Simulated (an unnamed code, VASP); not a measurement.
**SnO in VASP and in the unnamed code**

```xyz
4
Lattice="3.8548 0.0000 0.0000 0.0000 3.8548 0.0000 0.0000 0.0000 4.6553" Properties=species:S:1:pos:R:3 pbc="T T T"
Sn    0.0000    1.9274    1.1440
Sn    1.9274    0.0000    3.5113
O     0.0000    0.0000    0.0000
O     1.9274    1.9274    0.0000
```

Alike in both runs: task single point; functional LDA; k mesh 10 × 10 × 8; occupations gaussian, width 0.15 eV; no spin polarisation.

```csv
,VASP,unnamed code
version,VASP 6.6.1,unnamed code
potentials or method,"VASP PAW LDA potentials, release 64 (Sn_d, O)","scalar-relativistic, plane waves, PAW"
plane-wave cutoff (eV),520,520
valence electrons in the cell,40,40
```

VASP gave:

- gap on the k mesh at the Fermi level (eV): none
- pressure (GPa): -4.4
- traceless stress, the component that is largest in VASP (GPa): 1.85
- rms of the force components (eV/Å): 0.160

Q: What did the unnamed code give for the same quantities?

A: gap on the k mesh at the Fermi level (eV): none; pressure (GPa): -4.8; traceless stress, the component that is largest in VASP (GPa): 1.84; rms of the force components (eV/Å): 0.203.

LDA's correlation is that of Perdew and Zunger in VASP and of Perdew and Wang (1992) in the unnamed code. Atom by atom the forces differ by 0.044 eV/Å (rms over components). A gap of «none» marks a metal or a gap that the smearing closes.

Time and hardware:

- unnamed code: 5.3 s of wall time on 1 thread of an Intel Xeon 6975P-C (Granite Rapids), started by `dft run input.yaml --threads 1 --pin off --max-ram 2048MiB --backend cpu --events-out ev --progress --plain --runs-dir out`.

Each run was timed once on a shared host, so it is rough. A run may also have computed things that aren't shown. The unnamed code was a development build.
